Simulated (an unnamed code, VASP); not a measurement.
## One calculation of SnO2, two programs

```xyz
3
Lattice="2.8956 0.0000 0.0000 -1.4478 2.5077 0.0000 0.0000 0.0000 4.6330" Properties=species:S:1:pos:R:3 pbc="T T T"
Sn    0.0000    0.0000    0.0000
O     0.0000    1.6718    1.1583
O     1.4478    0.8359    3.4748
```

Alike in both runs: task relaxation of cell and atoms; functional PBE; k mesh 13 × 13 × 7; occupations fermi-dirac, width 0.08 eV; no spin polarisation.

```csv
,VASP,unnamed code
version,VASP 6.6.1,unnamed code
potentials or method,"VASP PAW PBE potentials, release 64 (Sn_d, O)","PAW with the unnamed code's default frozen-core files, scalar-relativistic"
plane-wave cutoff (eV),600,420
valence electrons in the cell,26,26
```

VASP gave:

| Item | Value |
| --- | --- |
| relaxed volume (Å³/atom) | 15.45 |
| relaxed cell length with the largest relative difference (Å) | 5.123 |

Task: Estimate the unnamed code's values.

Result: Relaxed volume (Å³/atom): 16.52; relaxed cell length with the largest relative difference (Å): 5.492.

One of these differences is far larger than is usual between the two programs; its cause wasn't traced.

Noted on VASP's run: the volume moved by over 15 %.

How long it took:

|  | VASP | unnamed code |
| --- | --- | --- |
| wall time | not given | 125 s |
| run on | 1 core | 1 thread |
| processor | Intel Xeon 6975P-C (Granite Rapids) | Arm Neoverse V2 |
| launch command | `mpirun -np 1 vasp_std > vasp.out` | `dft run input.yaml --threads 1 --pin off --max-ram 4096MiB --backend cpu --events-out ev --progress --plain --runs-dir out` |

Each run was timed once on a host shared with other jobs, which can slow it. The unnamed code's time covers its whole relaxation, of 32 steps. The unnamed code was a development build.
